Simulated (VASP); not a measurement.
Input of a VASP 6.6.1 run:

File INCAR:

```
SYSTEM = Al3B2Sb
PREC = Accurate ; ENCUT = 560
EDIFF = 1E-6 ; ISMEAR = 0
SIGMA = 0.2 ; LREAL = .FALSE.
LASPH = .TRUE. ; NELM = 120
ALGO = Normal ; ISIF = 2
LWAVE = .FALSE. ; LCHARG = .FALSE.
GGA = PE ; NBANDS = 24
GGA_COMPAT = .FALSE.
```

The input KPOINTS:

```
Automatic mesh
0
G
  4 4 3
  0 0 0
```

Contents of POSCAR:

```
Al3B2Sb
1.0
    5.0622917450      0.0000000000      0.0000000000
    0.0000000000      5.0622917450      0.0000000000
    0.0000000000      0.0000000000      4.3286795489
Al B Sb
3 2 1
Direct
    0.0000000000      0.0000000000      0.0000000000
    0.0000000000      0.5000000000      0.0000000000
    0.5000000000      0.0000000000      0.0000000000
    0.0000000000      0.0000000000      0.5000000000
    0.5000000000      0.5000000000      0.0000000000
    0.5000000000      0.5000000000      0.5000000000
```

Potentials or basis: VASP PAW PBE potentials, release 64 (Al, B, Sb_d_GW).

The run is started by

```console
$ cat potpaw_PBE.64/Al/POTCAR potpaw_PBE.64/B/POTCAR potpaw_PBE.64/Sb_d_GW/POTCAR > POTCAR
$ mpirun -np 1 vasp_std > vasp.out
```

Q: Estimate the band gap on the k mesh.

A: Zero (bands 15 and 16 overlap by 1.66 eV).

Q: Predict the pressure.

A: 0.2 GPa.

Stress tensor (GPa, compression positive):
```
0.35 0.00 0.00
0.00 0.35 0.00
0.00 0.00 0.01
```

Caveat: the k points lie up to 0.48 Å⁻¹ apart, too coarse for converged energies and pressures of a metal; spin-orbit coupling is left out, which moves the levels of the heavy elements.

Timing: the PBE single point behind this (6 atoms in its input) needed 47 s on one MPI rank of AMD EPYC 7R13 (Zen 3). The host was shared, so the time is rough.
